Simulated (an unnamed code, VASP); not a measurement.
# Bi in VASP and in the unnamed code

```
CELL_PARAMETERS angstrom
2.26653 1.30858 4.12738
-2.26653 1.30858 4.12738
0.00000 -2.61717 4.12738
ATOMIC_POSITIONS crystal
Bi 0.23157 0.23157 0.23157
Bi 0.76843 0.76843 0.76843
```

Alike in both runs: functional r2SCAN; k mesh 12 × 12 × 12; occupations gaussian, width 0.1 eV; no spin polarisation.

The unnamed code relaxed the structure, and its values are those at the end. VASP's run is a single point on that final structure, the one shown.

|  | VASP | unnamed code |
| --- | --- | --- |
| version | VASP 6.6.1 | unnamed code |
| potentials or method | VASP PAW PBE potentials, release 64 (Bi_d) | scalar-relativistic, plane waves, PAW |
| plane-wave cutoff (eV) | 520 | 500 |
| valence electrons in the cell | 30 | 30 |

```tsv
	VASP	unnamed code	unnamed code less VASP
gap on the k mesh at the Fermi level (eV)	none	none	-
pressure (GPa)	0.0	0.0	+0.05
rms of the force components (eV/Å)	0.005	0.000	-0.0054
```

VASP's potentials were made for PBE, not for r2SCAN. A gap of «none» marks a metal or a gap that the smearing closes. The functional is the same, so the differences come from potentials, cutoffs and numerics.

Neither program's run includes spin-orbit coupling.

How long it took:

|  | VASP | unnamed code |
| --- | --- | --- |
| wall time | not given | 270 s |
| run on | 1 core | 1 thread |
| processor | Intel Xeon Platinum 8488C (Sapphire Rapids) | Arm Neoverse V1 |
| launch command | `mpirun -np 1 vasp_std > vasp.out` | `dft run input.yaml --threads 1 --pin off --max-ram 2560MiB --backend cpu --events-out ev --progress --plain --runs-dir out` |

Each run was timed once on a host shared with other jobs, which can slow it. The unnamed code's time covers its whole relaxation, of 7 steps. The unnamed code was a development build. These times show the scale of the cost.
